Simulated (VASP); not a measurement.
# CdTe in VASP: notebook

CdTe is run at these levels: r2SCAN, LDA, PBEsol; tasks: single point, relaxation of cell and atoms.

Everything below comes from runs of VASP 6.6.1. Logs are shortened: lines on timing, memory, paths and dates and some standing lists are left out, and cuts for length are marked.

### Step 1. The cell of the first run

The cell holds a slab with vacuum, 2 atoms: a = 4.694 Å, b = 4.694 Å, c = 24.600 Å, α = 90.00°, β = 90.00°, γ = 120.00°.

### Step 2. Single point, r2SCAN

Input file POSCAR:

```
CdTe
1.0
    4.6936159729      0.0000000000      0.0000000000
   -2.3468079864      4.0647906681      0.0000000000
    0.0000000000      0.0000000000     24.6000000000
Cd Te
1 1
Direct
    0.3333333333      0.6666666667      0.3250793612
    0.6666666667      0.3333333333      0.3415873055
```

Input file INCAR.step1:

```
SYSTEM = CdTe
  ALGO = Normal
  DIPOL = 0.5 0.5 0.333
  EDIFF = 1E-5
  ENCUT = 440
  GGA = PE
  GGA_COMPAT = .FALSE.
  IDIPOL = 3
  ISMEAR = 0
  LASPH = .TRUE.
  LCHARG = .FALSE.
  LDIPOL = .TRUE.
  LREAL = .FALSE.
  LWAVE = .TRUE.
  NBANDS = 16
  NELM = 120
  NELMDL = -8
  PREC = Accurate
  SIGMA = 0.01
```

Input file INCAR.step2:

```
SYSTEM = CdTe
  ALGO = Normal
  DIPOL = 0.5 0.5 0.333
  EDIFF = 1E-6
  ENCUT = 440
  GGA_COMPAT = .FALSE.
  IDIPOL = 3
  ISIF = 2
  ISMEAR = 0
  ISTART = 1
  LASPH = .TRUE.
  LCHARG = .FALSE.
  LDIPOL = .TRUE.
  LMIXTAU = .TRUE.
  LREAL = .FALSE.
  LWAVE = .FALSE.
  METAGGA = R2SCAN
  NBANDS = 16
  NELM = 120
  PREC = Accurate
  SIGMA = 0.01
```

Input file KPOINTS:

```
k-points
0
G
  6 6 1
  0 0 0
```

Potentials or basis: VASP PAW PBE potentials, release 64 (Cd, Te).

Launch:

```bash
> cat potpaw_PBE.64/Cd/POTCAR potpaw_PBE.64/Te/POTCAR > POTCAR
> cp INCAR.step1 INCAR
> mpirun -np 1 vasp_std > vasp.out
> cp INCAR.step2 INCAR
> mpirun -np 1 vasp_std > vasp.out
```

OUTCAR:

```text
SYSTEM = CdTe
   EDIFF = 1E-6
   ENCUT = 440
   ISIF = 2
   ISMEAR = 0
   ISTART = 1
   LASPH = .TRUE.
   LREAL = .FALSE.
   METAGGA = R2SCAN
   NELM = 120
   PREC = Accurate

 ion  position               nearest neighbor table
   1  0.333  0.667  0.325-   2 2.74   2 2.74   2 2.74
   2  0.667  0.333  0.342-   1 2.74   1 2.74   1 2.74

  LATTYP: Found a hexagonal cell.
 ALAT       =     4.6936159729
 C/A-ratio  =     5.2411616421

  Lattice vectors:

 A1 = (   4.6936159729,   0.0000000000,   0.0000000000)
 A2 = (  -2.3468079864,   4.0647906681,   0.0000000000)
 A3 = (   0.0000000000,   0.0000000000,  24.6000000000)

Analysis of symmetry for initial positions (statically):
=====================================================================
 Subroutine PRICEL returns:
 Original cell was already a primitive cell.

 Routine SETGRP: Setting up the symmetry group for a
 hexagonal supercell.

 Subroutine GETGRP returns: Found  6 space group operations
 (whereof  6 operations were pure point group operations)
 out of a pool of 24 trial point group operations.

The static configuration has the point symmetry C_3v.

Analysis of symmetry for dynamics (positions and initial velocities):
=====================================================================
 Subroutine PRICEL returns:
 Original cell was already a primitive cell.

 Routine SETGRP: Setting up the symmetry group for a
 hexagonal supercell.

 Subroutine GETGRP returns: Found  6 space group operations
 (whereof  6 operations were pure point group operations)
 out of a pool of 24 trial point group operations.

The dynamic configuration has the point symmetry C_3v.

 Subroutine INISYM returns: Found  6 space group operations
 (whereof  6 operations are pure point group operations),
 and found     1 'primitive' translations

----------------------------------------------------------------------------------------

                                     Primitive cell

  volume of cell :     469.3327

  direct lattice vectors                    reciprocal lattice vectors
     4.693615973  0.000000000  0.000000000     0.213055351  0.123007564  0.000000000
    -2.346807986  4.064790668  0.000000000     0.000000000  0.246015129  0.000000000
     0.000000000  0.000000000 24.600000000     0.000000000  0.000000000  0.040650407

  length of vectors
     4.693615973  4.693615973 24.600000000     0.246015129  0.246015129  0.040650407

  position of ions in fractional coordinates (direct lattice)
     0.333333333  0.666666667  0.325079361
     0.666666667  0.333333333  0.341587305

  ion indices of the primitive-cell ions
   primitive index   ion index
                 1           1
                 2           2

----------------------------------------------------------------------------------------

 KPOINTS: k-points

Automatic generation of k-mesh.
 Grid dimensions read from file:
 generate k-points for:    6    6    1

 Generating k-lattice:

  Cartesian coordinates                     Fractional coordinates (reciprocal lattice)
     0.035509225  0.020501261  0.000000000     0.166666667  0.000000000  0.000000000
     0.000000000  0.041002521  0.000000000     0.000000000  0.166666667  0.000000000
     0.000000000  0.000000000  0.040650407     0.000000000  0.000000000  1.000000000

  Length of vectors
     0.041002521  0.041002521  0.040650407

  Shift w.r.t. Gamma in fractional coordinates (k-lattice)
     0.000000000  0.000000000  0.000000000

 Subroutine IBZKPT returns following result:
 ===========================================

 Found      7 irreducible k-points:

 Following reciprocal coordinates:
            Coordinates               Weight
  0.000000  0.000000  0.000000      1.000000
  0.166667  0.000000  0.000000      6.000000
  0.333333  0.000000  0.000000      6.000000
  0.500000  0.000000  0.000000      3.000000
  0.166667  0.166667  0.000000      6.000000
  0.333333  0.166667  0.000000     12.000000
  0.333333  0.333333  0.000000      2.000000
   k-points           NKPTS =      7   k-points in BZ     NKDIM =      7   number of bands    NBANDS=     16
   number of dos      NEDOS =    301   number of ions     NIONS =      2
   total plane-waves  NPLWV = 172032
   dimension x,y,z NGX =    32 NGY =   32 NGZ =  168
   dimension x,y,z NGXF=    64 NGYF=   64 NGZF=  336
   ions per type =               1   1
   NGX,Y,Z   is equivalent  to a cutoff of  11.33, 11.33, 11.35 a.u.
   NGXF,Y,Z  is equivalent  to a cutoff of  22.67, 22.67, 22.71 a.u.
 SYSTEM =  CdTe
   PREC   = accura    normal or accurate (medium, high low for compatibility)
   ISTART =      1    job   : 0-new  1-cont  2-samecut
   ICHARG =      0    charge: 1-file 2-atom 10-const
   ISPIN  =      1    spin polarized calculation?
   LNONCOLLINEAR =      F non collinear calculations
   LSORBIT =      F    spin-orbit coupling
   LASPH  =      T    aspherical Exc in radial PAW
   ENCUT  =  440.0 eV  32.34 Ry    5.69 a.u.   8.03  8.03 42.07*2*pi/ulx,y,z
   NELM   =    120;   NELMIN=  2; NELMDL=  0     # of ELM steps
   EDIFF  = 0.1E-05   stopping-criterion for ELM
   LREAL  =      F    real-space projection
   EDIFFG = 0.1E-04   stopping-criterion for IOM
   NSW    =      0    number of steps for IOM
   IBRION =     -1    ionic relax: 0-MD 1-quasi-New 2-CG
   NFREE  =      0    steps in history (QN), initial steepest desc. (CG)
   ISIF   =      2    stress and relaxation
   ISYM   =      2    0-nonsym 1-usesym 2-fastsym
   POTIM  = 0.5000    time-step for ionic-motion
   TEBEG  =    0.0;   TEEND  =   0.0 temperature during run
   PSTRESS=    0.0 pullay stress
   NELECT =      18.0000    total number of electrons
   NUPDOWN=      -1.0000    fix difference up-down
   EMIN   =  10.00;   EMAX   =-10.00  energy-range for DOS
   EFERMI =   0.00;   METHOD = LEGACY
   ISMEAR =     0;   SIGMA  =   0.01  broadening in eV -4-tet -1-fermi 0-gaus
   EFERMI_NEDOS =   21; number of points for ismear=-14 and -15
   IALGO  =     38    algorithm
   IMIX   =      4    mixing-type and parameters
     AMIX     =   0.40;   BMIX     =  1.00
     AMIX_MAG =   1.60;   BMIX_MAG =  1.00
  volume/ion in A,a.u.               =     234.67      1583.61
  Fermi-wavevector in a.u.,A,eV,Ry     =   0.552084  1.043288  4.147016  0.304797
  Thomas-Fermi vector in A             =   1.584370
   LORBIT       =      0    0 simple, 1 ext, 2 COOP (PROOUT), +10 PAW based schemes
   METAGGA = R2SCAN    functional components
   LHFCALC =     F    Hartree Fock is set to
   AEXX    =    0.0000 exact exchange contribution
   IVDW    =     0    specifies the selected vdW correction
   LEPSILON=     F    determine dielectric tensor
   LRPA    =     F    only Hartree local field effects (RPA)
 non-spin polarized calculation
 Gauss-broadening in eV      SIGMA  =   0.01
  energy-cutoff  :      440.00
  volume of cell :      469.33
 maximum number of plane-waves:      9894
   NGX = 17   NGY = 17   NGZ = 85

 number of electron      18.0000003 magnetization

 dipolmoment           0.000000      0.000000      0.070855 electrons x Angstroem

 Free energy of the ion-electron system (eV)
  ---------------------------------------------------
  ext. energy  EPLUGINS =         0.00000000
  ---------------------------------------------------
  free energy    TOTEN  =       -46.01383620 eV

  energy without entropy =      -46.01383620  energy(sigma->0) =      -46.01383620

 E-fermi :  -4.5494     XC(G=0):  -1.6454

 val. band max:       -4.6165465087   @ k =   0.0000   0.0000   0.0000
 cond. band min:      -2.9620121014   @ k =   0.0000   0.0000   0.0000
 fundamental gap:      1.6545344073
 Fermi energy:        -4.5493695441

 k-point     1 :       0.0000    0.0000    0.0000
  band No.  band energies     occupation
      1     -15.3295      2.00000
      2     -12.9281      2.00000
      3     -12.9281      2.00000
      4     -12.6311      2.00000
      5     -12.6311      2.00000
      6     -12.4197      2.00000
[... 8 lines left out ...]
     15       1.3183      0.00000
     16       1.7143      0.00000

 k-point     2 :       0.1667    0.0000    0.0000
  band No.  band energies     occupation
      1     -15.2522      2.00000
      2     -12.8947      2.00000
      3     -12.8931      2.00000
      4     -12.6442      2.00000
      5     -12.6319      2.00000
      6     -12.3797      2.00000
[... 8 lines left out ...]
     15       1.7744      0.00000
     16       1.9312      0.00000

 k-point     3 :       0.3333    0.0000    0.0000
  band No.  band energies     occupation
      1     -15.0993      2.00000
      2     -12.8216      2.00000
      3     -12.8078      2.00000
      4     -12.6665      2.00000
      5     -12.6320      2.00000
      6     -12.2555      2.00000
[... 8 lines left out ...]
     15       2.7123      0.00000
     16       3.0594      0.00000

 k-point     4 :       0.5000    0.0000    0.0000
  band No.  band energies     occupation
      1     -15.0251      2.00000
      2     -12.7857      2.00000
      3     -12.7612      2.00000
      4     -12.6734      2.00000
      5     -12.6307      2.00000
      6     -12.1465      2.00000
[... 8 lines left out ...]
     15       3.2895      0.00000
     16       3.3981      0.00000

 k-point     5 :       0.1667    0.1667    0.0000
  band No.  band energies     occupation
      1     -15.1371      2.00000
      2     -12.8567      2.00000
      3     -12.8171      2.00000
      4     -12.6606      2.00000
      5     -12.6337      2.00000
      6     -12.2925      2.00000
[... 8 lines left out ...]
     15       2.1539      0.00000
     16       2.8508      0.00000

 k-point     6 :       0.3333    0.1667    0.0000
  band No.  band energies     occupation
      1     -15.0250      2.00000
      2     -12.7990      2.00000
      3     -12.7591      2.00000
      4     -12.6728      2.00000
      5     -12.6363      2.00000
      6     -12.1358      2.00000
[... 8 lines left out ...]
     15       2.9703      0.00000
     16       3.2209      0.00000

 k-point     7 :       0.3333    0.3333    0.0000
  band No.  band energies     occupation
      1     -14.9886      2.00000
      2     -12.7669      2.00000
      3     -12.7639      2.00000
      4     -12.6733      2.00000
      5     -12.6446      2.00000
      6     -12.0482      2.00000
[... 8 lines left out ...]
     15       3.4636      0.00000
     16       3.6858      0.00000

------------------------ aborting loop because EDIFF is reached ----------------------------------------

 vacuum level on the upper side and lower side of the slab       (xc-potential included)         0.328        -0.327

  FORCE on cell =-STRESS in cart. coord.  units (eV):
  Direction    XX          YY          ZZ          XY          YZ          ZX
  --------------------------------------------------------------------------------------
  -------------------------------------------------------------------------------------
  Total       -0.0157919     -0.0157919     -0.0558245     -0.0000000      0.0000000     -0.0000000
  in kB       -0.0539094     -0.0539094     -0.1905702     -0.0000000      0.0000000     -0.0000000
  external PRESSURE =      -0.0994630 kB  Pullay stress =       0.0000000 kB

 VOLUME and BASIS-vectors are now :
 -----------------------------------------------------------------------------
  energy-cutoff  :      440.00
  volume of cell :      469.33
      direct lattice vectors                 reciprocal lattice vectors
     4.693615973  0.000000000  0.000000000     0.213055351  0.123007564  0.000000000
    -2.346807986  4.064790668  0.000000000     0.000000000  0.246015129  0.000000000
     0.000000000  0.000000000 24.600000000     0.000000000  0.000000000  0.040650407

 POSITION                                       TOTAL-FORCE (eV/Angst)
 -----------------------------------------------------------------------------------
     -0.00000      2.70986      7.99695         0.000000      0.000000     -0.002072
      2.34681      1.35493      8.40305        -0.000000      0.000000      0.002072
 -----------------------------------------------------------------------------------
    total drift:                               -0.000000     -0.000000      0.001231

  FREE ENERGIE OF THE ION-ELECTRON SYSTEM (eV)
  ---------------------------------------------------
  free  energy   TOTEN  =       -46.0138361966 eV

  energy  without entropy=      -46.0138361966  energy(sigma->0) =      -46.01383620

 vacuum level on the upper side and lower side of the slab         1.404         0.733
```

Wall time 4.9 min (1 thread of Intel Xeon 8481C, shared host); peak memory 0.48 GiB.

Results:

```yaml
Free_energy: -46.0138 eV
Band_gap_on_the_k_mesh: 1.65 eV
```

Forces on the atoms (eV/Å):
```
Cd   0.000  0.000 -0.002
Te   0.000  0.000  0.002
```

Levels at points of the mesh, in eV from the valence-band top:
```
           k point  band 5  band 6  band 7  band 8  band 9  band 10  band 11  band 12  band 13  band 14
(0.00, 0.00, 0.00)   -8.01   -7.80   -1.23    0.00    0.00     1.65     4.82     5.64     5.80     5.80
(0.50, 0.00, 0.00)   -8.01   -7.53   -3.73   -1.15   -0.26     3.02     4.02     6.96     7.42     7.88
```

Caveat: the PAW data sets were made with another functional, which shifts forces and pressure a little; spin-orbit coupling is left out, which moves the levels of the heavy elements.

### Step 3. Relaxation of cell and atoms, LDA

This run uses another cell than the first one.

Input file INCAR:

```
PREC = Accurate
ENCUT = 500
EDIFF = 1E-7
ISMEAR = -1
SIGMA = 0.02
LREAL = F
LASPH = T
NELM = 120
ALGO = Normal
ISIF = 3
LWAVE = F
LCHARG = F
LDIPOL = T
IDIPOL = 3
DIPOL = 0.5 0.5 0.333
IBRION = 2
NSW = 80
EDIFFG = -0.005
GGA_COMPAT = F
NELMIN = 4
NELMDL = -8
```

Input file KPOINTS:

```
regular mesh
0
Gamma
  6 6 1
```

Input file POSCAR:

```
CdTe
1.0
    4.7172562236      0.0000000000      0.0000000000
   -2.3586281118      4.0852637258      0.0000000000
    0.0000000000      0.0000000000     24.6000000000
Cd Te
1 1
Direct
    0.3333333333      0.6666666667      0.3232526913
    0.6666666667      0.3333333333      0.3434139754
```

Potentials or basis: VASP PAW LDA potentials, release 64 (Cd, Te).

Launch:

```bash
> cat potpaw_LDA.64/Cd/POTCAR potpaw_LDA.64/Te/POTCAR > POTCAR
> mpirun -np 1 vasp_std > vasp.out
```

It took 7.8 min on 1 thread of Intel Xeon 8481C, shared host; peak memory 0.43 GiB.

It converged, with:

```
Free energy                           : -5.2891 eV
Relaxed cell                          : a = 4.594 Å, b = 4.594 Å, c = 24.470 Å, α = 90.00°, β = 90.00°, γ = 120.00°
Space group after relaxing (to 0.1 Å) : P3m1 (No. 156)
Energy gained by relaxing             : 25.9 meV/atom
Ionic steps                           : 11
Band gap on the k mesh                : 1.23 eV
```

Step by step:
| step | energy change (eV) | largest force (eV/Å) | pressure (GPa) | volume (Å³) |
| --- | --- | --- | --- | --- |
| 1 | 0.0000 | 0.1726 | -0.41 | 474.07 |
| 2 | -0.0318 | 0.1013 | 0.31 | 433.63 |
| 3 | -0.0515 | 0.0173 | 0.00 | 448.17 |
| 4 | -0.0515 | 0.0136 | 0.01 | 447.66 |
| 5 | -0.0515 | 0.0167 | 0.00 | 448.20 |
| 6 | -0.0515 | 0.0172 | 0.00 | 448.26 |
| 7 | -0.0516 | 0.0151 | 0.00 | 448.15 |
| 8 | -0.0516 | 0.0093 | 0.00 | 447.83 |
| 9 | -0.0517 | 0.0016 | 0.00 | 447.20 |
| 10 | -0.0517 | 0.0017 | -0.01 | 447.88 |
| 11 | -0.0517 | 0.0009 | 0.00 | 447.35 |

Final structure:
```
CELL_PARAMETERS angstrom
4.59450 0.00000 0.00000
-2.29725 3.97895 0.00000
0.00000 0.00000 24.47040
ATOMIC_POSITIONS crystal
Cd 0.33333 0.66667 0.32395
Te 0.66667 0.33333 0.34271
```

Levels at points of the mesh, in eV from the valence-band top:
```csv
k point,band 5,band 6,band 7,band 8,band 9,band 10,band 11,band 12,band 13
"(0.00, 0.00, 0.00)",-7.85,-7.64,-1.46,0.00,0.00,1.23,4.26,5.33,5.33
"(0.50, 0.00, 0.00)",-7.86,-7.38,-4.00,-1.24,-0.38,2.56,3.43,6.41,6.93
```

Caveat: the relaxation moved the vacuum too, so the length across it says nothing of the material; spin-orbit coupling is left out, which moves the levels of the heavy elements.

### Step 4. Relaxation of cell and atoms, PBEsol

This run uses another cell than the first one.

Input file INCAR:

```
SYSTEM = CdTe
PREC = Accurate ; ENCUT = 500
EDIFF = 1E-7 ; ISMEAR = -1
SIGMA = 0.02 ; LREAL = .FALSE.
LASPH = .TRUE. ; NELM = 120
ALGO = Normal ; ISIF = 3
LWAVE = .FALSE. ; LCHARG = .FALSE.
LDIPOL = .TRUE. ; IDIPOL = 3
DIPOL = 0.5 0.5 0.333 ; GGA = PS
IBRION = 2 ; NSW = 80
EDIFFG = -0.005 ; GGA_COMPAT = .FALSE.
NELMIN = 4 ; NELMDL = -8
```

Input file KPOINTS:

```
Automatic mesh
0
G
  6 6 1
  0 0 0
```

POSCAR is that of step 3.

Potentials or basis: VASP PAW PBE potentials, release 64 (Cd, Te).

Launch:

```bash
> cat potpaw_PBE.64/Cd/POTCAR potpaw_PBE.64/Te/POTCAR > POTCAR
> mpirun -np 1 vasp_std > vasp.out
```

Wall time 5.7 min (1 thread of AMD EPYC 7R13 (Zen 3), shared host); peak memory 0.54 GiB.

Results (log left out):

- Free energy: -4.8586 eV
- Relaxed cell: a = 4.643 Å, b = 4.643 Å, c = 24.574 Å, α = 90.00°, β = 90.00°, γ = 120.00°
- Space group after relaxing (to 0.1 Å): P3m1 (No. 156)
- Energy gained by relaxing: 8.3 meV/atom
- Ionic steps: 11
- Largest force after relaxing: 0.005 eV/Å
- Band gap on the k mesh: 1.26 eV

Forces on the atoms (eV/Å):
```
Cd   0.000  0.000  0.005
Te   0.000  0.000 -0.005
```

Step by step:
| step | energy change (eV) | largest force (eV/Å) | pressure (GPa) | volume (Å³) |
| --- | --- | --- | --- | --- |
| 1 | 0.0000 | 0.0966 | -0.23 | 474.07 |
| 2 | -0.0115 | 0.0495 | 0.14 | 450.89 |
| 3 | -0.0166 | 0.0067 | 0.00 | 458.88 |
| 4 | -0.0166 | 0.0047 | 0.00 | 458.58 |
| 5 | -0.0167 | 0.0071 | 0.00 | 459.01 |
| 6 | -0.0167 | 0.0069 | 0.00 | 458.97 |
| 7 | -0.0167 | 0.0065 | 0.00 | 458.91 |
| 8 | -0.0167 | 0.0064 | 0.00 | 458.88 |
| 9 | -0.0167 | 0.0065 | 0.00 | 458.90 |
| 10 | -0.0167 | 0.0062 | 0.00 | 458.89 |
| 11 | -0.0167 | 0.0048 | 0.00 | 458.87 |

Final structure:
```
CELL_PARAMETERS angstrom
4.64345 0.00000 0.00000
-2.32173 4.02135 0.00000
0.00000 0.00000 24.57426
ATOMIC_POSITIONS crystal
Cd 0.33333 0.66667 0.32343
Te 0.66667 0.33333 0.34323
```

Levels at points of the mesh, in eV from the valence-band top:
| k point | band 5 | band 6 | band 7 | band 8 | band 9 | band 10 | band 11 | band 12 | band 13 |
| --- | --- | --- | --- | --- | --- | --- | --- | --- | --- |
| (0.00, 0.00, 0.00) | -7.76 | -7.57 | -1.37 | 0.00 | 0.00 | 1.26 | 4.26 | 5.30 | 5.35 |
| (0.50, 0.00, 0.00) | -7.76 | -7.31 | -3.83 | -1.16 | -0.35 | 2.58 | 3.55 | 6.40 | 6.95 |

Caveat: the relaxation moved the vacuum too, so the length across it says nothing of the material; the PAW data sets were made with another functional, which shifts forces and pressure a little; spin-orbit coupling is left out, which moves the levels of the heavy elements.

### Step 5. Overview

```csv
task,level,potentials or basis,cell,cutoff (eV),smearing,gap on the mesh (eV),relaxed volume (Å³/atom)
single point,r2SCAN,"VASP PAW PBE potentials, release 64 (Cd, Te)","a = 4.694, b = 4.694, c = 24.600 Å, angles 90.0, 90.0, 120.0°, 2 atoms, atomic positions A",440,gaussian 0.01 eV,1.65,-
relaxation of cell and atoms,LDA,"VASP PAW LDA potentials, release 64 (Cd, Te)","relaxed from a = 4.717, b = 4.717, c = 24.600 Å, angles 90.0, 90.0, 120.0°, 2 atoms, atomic positions B",500,fermi-dirac 0.02 eV,1.23,223.68
relaxation of cell and atoms,PBEsol,"VASP PAW PBE potentials, release 64 (Cd, Te)","relaxed from a = 4.717, b = 4.717, c = 24.600 Å, angles 90.0, 90.0, 120.0°, 2 atoms, atomic positions B",500,fermi-dirac 0.02 eV,1.26,229.44
```

Alike in all rows: no spin polarisation; k mesh 6 × 6 × 1.

Caveats: spin-orbit coupling is left out, which moves the levels of the heavy elements; the PAW data sets were made with another functional, which shifts forces and pressure a little (at least some runs); the relaxation moved the vacuum too, so the length across it says nothing of the material (at least some runs).

Absolute energies hang on the potentials; compare differences alone.
